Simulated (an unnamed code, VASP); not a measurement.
Two plane-wave programs on TaC

The input INCAR:

```
PREC = Accurate
ENCUT = 520
EDIFF = 1E-6
ISMEAR = 0
SIGMA = 0.1
LREAL = F
LASPH = T
NELM = 200
ALGO = Normal
ISIF = 2
LWAVE = F
LCHARG = F
ISPIN = 2
MAGMOM = 1 0 0 0 1 1 0 0 0 1
LORBIT = 11
LMAXMIX = 4
LDIPOL = T
IDIPOL = 3
DIPOL = 0.5 0.5 0.500
GGA = PE
NBANDS = 52
GGA_COMPAT = F
NELMDL = -8
```

KPOINTS

```
regular mesh
0
Gamma
  11 11 1
```

POSCAR

```
TaC
1.0
    3.1644852942      0.0000000000      0.0000000000
    0.0000000000      3.1644852942      0.0000000000
    0.0000000000      0.0000000000     23.9505160421
Ta C
5 5
Direct
    0.5000000000      0.5000000000      0.3131456536
    0.0000000000      0.0000000000      0.4065728268
    0.5000000000      0.5000000000      0.5000000000
    0.0000000000      0.0000000000      0.5934271732
    0.5000000000      0.5000000000      0.6868543464
    0.0000000000      0.0000000000      0.3131456536
    0.5000000000      0.5000000000      0.4065728268
    0.0000000000      0.0000000000      0.5000000000
    0.5000000000      0.5000000000      0.5934271732
    0.0000000000      0.0000000000      0.6868543464
```

Input for the unnamed code:

```yaml
crystal:
  lattice:
    - [3.1644852942, 0.0, 0.0]
    - [0.0, 3.1644852942, 0.0]
    - [0.0, 0.0, 23.9505160421]
  atoms:
    - { symbol: Ta, position: [0.5, 0.5, 0.3131456536], spin: 1.0 }
    - { symbol: C, position: [0.0, 0.0, 0.3131456536], spin: 1.0 }
    - { symbol: Ta, position: [0.0, 0.0, 0.4065728268] }
    - { symbol: C, position: [0.5, 0.5, 0.4065728268] }
    - { symbol: Ta, position: [0.5, 0.5, 0.5] }
    - { symbol: C, position: [0.0, 0.0, 0.5] }
    - { symbol: Ta, position: [0.0, 0.0, 0.5934271732] }
    - { symbol: C, position: [0.5, 0.5, 0.5934271732] }
    - { symbol: Ta, position: [0.5, 0.5, 0.6868543464], spin: 1.0 }
    - { symbol: C, position: [0.0, 0.0, 0.6868543464], spin: 1.0 }
basis:
  ecutwfc: 420
kpoints:
  mp_grid: { grid: [11, 11, 1] }
hamiltonian:
  xc: pbe
scf:
  occupations: { method: gaussian, width: 0.1 }
output:
  forces: true
  stress: true
  eigenvalues: true
  populations: true
  write_density: true
  write_potential: true
  elf: true
  volumetric_format: npy
magnetization:
  spin_polarized: true
efield:
  axis: 3
  dipole_correction: true
  ramp_width: 0.04
```

Alike in both runs: task single point; functional PBE; k mesh 11 × 11 × 1; occupations gaussian, width 0.1 eV; collinear spin.

```csv
,VASP,unnamed code
version,VASP 6.6.1,unnamed code
potentials or method,"VASP PAW PBE potentials, release 64 (Ta_pv, C)","scalar-relativistic, plane waves, PAW"
plane-wave cutoff (eV),520,420
valence electrons in the cell,75,85
```

The unnamed code gave:

- gap on the k mesh at the Fermi level (eV): none
- rms of the force components (eV/Å): 0.799
- net moment per atom (μB): 0.00

Which values does VASP return?

gap on the k mesh at the Fermi level (eV): none; rms of the force components (eV/Å): 0.797; net moment per atom (μB): 0.00.

A gap of «none» marks a metal or a gap that the smearing closes. The functional is the same, so the differences come from potentials, cutoffs and numerics. VASP's potentials hold 75 valence electrons a cell and the unnamed code's 85, so a difference there can come from the potentials and not from the codes. The unnamed code's warnings: seeded moment not kept, xc potential rough in thin density.

Neither program's run includes spin-orbit coupling.

Time and hardware:

- unnamed code: 98 s of wall time on 1 thread of a virtual AMD Turin (Zen 5), started by `dft run input.yaml --threads 1 --pin off --max-ram 2560MiB --backend cpu --events-out ev --progress --plain --runs-dir out`.

Each time is that of a single run on a host shared with other jobs, which can slow it. A time includes anything else that the run computed. The unnamed code was a development build. These times show the scale of the cost.
